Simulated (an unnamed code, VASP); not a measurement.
One calculation of BN, two programs

File INCAR:

```
PREC     = Accurate       # precision mode
ENCUT    = 520            # plane-wave cutoff, eV
EDIFF    = 1E-6           # SCF threshold, eV
ISMEAR   = 1              # smearing method
SIGMA    = 0.05           # smearing width, eV
LREAL    = F              # projectors in reciprocal space
LASPH    = T              # aspherical terms in the spheres
NELM     = 100            # most SCF steps
ALGO     = Normal         # electronic algorithm
ISIF     = 2              # what is computed and relaxed
LWAVE    = F              # write WAVECAR
LCHARG   = F              # write CHGCAR
GGA      = PE             # functional
IVDW     = 12             # dispersion correction
NBANDS   = 16             # bands
```

File KPOINTS:

```
regular mesh
0
Gamma
  12 12 4
```

The input POSCAR:

```
BN
1.0
    2.4477203560      0.0000000000      0.0000000000
   -1.2238601780      2.1703573356      0.0000000000
    0.0000000000      0.0000000000      6.5923998870
B N
2 2
Direct
   -0.1037260910      0.0000000000      0.5000000000
    0.4372392715      0.6666666667      0.0000000000
    0.1034051985      0.0000000000      0.0000000000
    0.5631226698      0.3333333333      0.5000000000
```

Input for the unnamed code:

```yaml
crystal:
  lattice:
    - [2.447720356, 0.0, 0.0]
    - [-1.223860178, 2.1703573356, 0.0]
    - [0.0, 0.0, 6.592399887]
  atoms:
    - { symbol: B, position: [-0.103726091, 0.0, 0.5] }
    - { symbol: B, position: [0.4372392715, 0.6666666667, 0.0] }
    - { symbol: "N", position: [0.1034051985, 0.0, 0.0] }
    - { symbol: "N", position: [0.5631226698, 0.3333333333, 0.5] }
basis:
  ecutwfc: 520.0
kpoints:
  mp_grid: { grid: [12, 12, 4] }
hamiltonian:
  xc: pbe
  dispersion: d3bj
scf:
  occupations: { method: methfessel_paxton, width: 0.05 }
output:
  forces: true
  stress: true
  eigenvalues: true
```

Change from the starting cell: mode 4 frozen in at -0.260 Å, normal strain along x -0.0233.

Alike in both runs: task single point; functional PBE; dispersion D3(BJ); k mesh 12 × 12 × 4; occupations methfessel-paxton of order 1, width 0.05 eV; no spin polarisation.

|  | VASP | unnamed code |
| --- | --- | --- |
| version | VASP 6.6.1 | unnamed code |
| potentials or method | VASP PAW PBE potentials, release 64 (B, N) | scalar-relativistic, plane waves, PAW |
| plane-wave cutoff (eV) | 520 | 520 |
| valence electrons in the cell | 16 | 16 |

VASP gave:

* gap on the k mesh at the Fermi level (eV): 3.76
* least direct gap on the mesh (eV): 4.10
* pressure (GPa): 9.2
* traceless stress, the component that is largest in VASP (GPa): 13.84
* rms of the force components (eV/Å): 0.200

Question: What did the unnamed code give for the same quantities?

Answer: gap on the k mesh at the Fermi level (eV): 3.76; least direct gap on the mesh (eV): 4.10; pressure (GPa): 9.2; traceless stress, the component that is largest in VASP (GPa): 13.71; rms of the force components (eV/Å): 0.199.

Atom by atom the forces differ by 0.000 eV/Å (rms over components).

How long it took:

- unnamed code: 11 s of wall time on 1 thread of an Arm Neoverse V1, started by `dft run input.yaml --threads 1 --pin off --max-ram 2048MiB --backend cpu --events-out ev --progress --plain --runs-dir out`.

Each run was timed once on a shared host, so it is rough. A run may also have computed things that aren't shown. The unnamed code was a development build.
